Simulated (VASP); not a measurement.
ZnSe, 8 atoms in the cell. Symmetry: Pmm2, No. 25, orthorhombic system. Conventional cell: a = 4.053 Å, b = 4.053 Å, c = 11.314 Å, α = 90.00°, β = 90.00°, γ = 90.00°. Zn (site symmetry mm2) has 4 Se at 2.48 Å within 3.3 Å. Zn (site symmetry mm2) has 4 Se at 2.48 Å within 3.3 Å. Within 3.3 Å of Zn (site symmetry mm2) lie 4 Se at 2.48 Å. Within 3.2 Å of Zn (site symmetry mm2) lie 4 Se at 2.40 to 2.48 Å. Within 3.3 Å of Se (site symmetry mm2) lie 4 Zn at 2.48 Å. Within 3.3 Å of Se (site symmetry mm2) lie 4 Zn at 2.48 Å. Se (site symmetry mm2) has 4 Zn at 2.48 Å within 3.3 Å. Se (site symmetry mm2) has 4 Zn at 2.40 to 2.48 Å within 3.2 Å.  This cell differs from its parent crystal: the distance across one plane changed.

| Quantity | Value |
| --- | --- |
| Program | VASP 6.6.1 |
| Task | single point |
| Functional | PBE |
| Potentials or basis | VASP PAW PBE potentials, release 64 (Zn, Se) |
| Cutoff | 500 eV |
| k mesh | 7 × 7 × 3 |
| Occupations | gaussian, width 0.05 eV |
| Spin | no spin polarisation |
| Dipole correction | no |
| Further INCAR settings | ALGO = Normal; EDIFF = 1e-06; NBANDS = 46 |

Potentials or basis: VASP PAW PBE potentials, release 64 (Zn, Se).

The run is started by

```sh
$ cat potpaw_PBE.64/Zn/POTCAR potpaw_PBE.64/Se/POTCAR > POTCAR
$ mpirun -np 1 vasp_std > vasp.out
```

Hardware: 1 thread of Oxide Virtual Turin-like Processor, on a shared host.

Question: Estimate the wall time of this run.

Answer: Wall time 4.5 min on 1 thread of Oxide Virtual Turin-like Processor, on a shared host, peak memory 0.34 GiB. Counts: scf iterations 15, k points 32.
